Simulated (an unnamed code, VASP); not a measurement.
One calculation of InGaAs2, two programs

The input POSCAR:

```
InGaAs2
1.0
    4.2250012014      0.0000000000      0.0000000000
    0.0000000000      4.2250012014      0.0000000000
    0.0000000000      0.0000000000      5.9621480000
In Ga As
1 1 2
Direct
    0.0040767524     -0.0054320850      0.4747773610
    0.4909134312      0.5131782785      0.0103277954
    0.4870432845      0.0096174716      0.7658342088
    0.0179665318      0.4826363348      0.2490606347
```

Contents of INCAR.step1:

```
  ALGO = Normal
  EDIFF = 1E-5
  ENCUT = 550
  GGA = PE
  GGA_COMPAT = False
  ISMEAR = 0
  LASPH = True
  LCHARG = False
  LREAL = False
  LWAVE = True
  NBANDS = 26
  NELM = 120
  PREC = Accurate
  SIGMA = 0.03
```

The input INCAR.step2:

```
  ALGO = Normal
  EDIFF = 1E-6
  ENCUT = 550
  GGA_COMPAT = False
  ISIF = 2
  ISMEAR = 0
  ISTART = 1
  LASPH = True
  LCHARG = True
  LELF = True
  LMIXTAU = True
  LREAL = False
  LVHAR = True
  LWAVE = False
  METAGGA = R2SCAN
  NBANDS = 26
  NELM = 120
  PREC = Accurate
  SIGMA = 0.03
```

File KPOINTS:

```
k-points
0
Gamma
  8 8 6
```

Input for the unnamed code:

```yaml
crystal:
  lattice:
    - [4.2250012014, 0.0, 0.0]
    - [0.0, 4.2250012014, 0.0]
    - [0.0, 0.0, 5.962148]
  atoms:
    - { symbol: In, position: [0.0040767524, -0.005432085, 0.474777361] }
    - { symbol: Ga, position: [0.4909134312, 0.5131782785, 0.0103277954] }
    - { symbol: As, position: [0.4870432845, 0.0096174716, 0.7658342088] }
    - { symbol: As, position: [0.0179665318, 0.4826363348, 0.2490606347] }
basis:
  ecutwfc: 500
kpoints:
  mp_grid: { grid: [8, 8, 6] }
hamiltonian:
  xc: r2scan
scf:
  occupations: { method: gaussian, width: 0.03 }
output:
  forces: true
  stress: true
  eigenvalues: true
  write_density: true
  write_potential: true
  elf: true
  volumetric_format: npy
```

Change from the starting cell: all atoms moved at random (sigma 0.1 Å a component).

Alike in both runs: task single point; functional r2SCAN; k mesh 8 × 8 × 6; occupations gaussian, width 0.03 eV; no spin polarisation.

```csv
,VASP,unnamed code
version,VASP 6.6.1,unnamed code
potentials or method,"VASP PAW PBE potentials, release 64 (In_d, Ga_d, As), cutoff 550 eV","scalar-relativistic, plane waves, PAW"
valence electrons in the cell,36,56
```

```tsv
	VASP	unnamed code	unnamed code less VASP
gap on the k mesh at the Fermi level (eV)	0.08	0.08	+0.001
least direct gap on the mesh (eV)	0.19	0.19	-0.004
pressure (GPa)	-1.2	-1.3	-0.02
traceless stress, the component that is largest in VASP (GPa)	2.46	2.47	+0.015
rms of the force components (eV/Å)	0.865	0.864	-0.0006
```

VASP's potentials were made for PBE, not for r2SCAN. Atom by atom the forces differ by 0.002 eV/Å (rms over components). With one functional, cell and mesh, what is left measures potentials, basis and numerics. VASP's potentials hold 36 valence electrons a cell and the unnamed code's 56, so a difference there can come from the potentials and not from the codes.

Cost of the runs:

- unnamed code: 107 s of wall time on 2 threads of an Arm Neoverse V1, started by `dft run input.yaml --threads 2 --pin off --max-ram 5120MiB --backend cpu --events-out ev --progress --plain --runs-dir out`.

Each run was timed once on a host shared with other jobs, which can slow it. A run may also have computed things that aren't shown. The unnamed code was a development build.
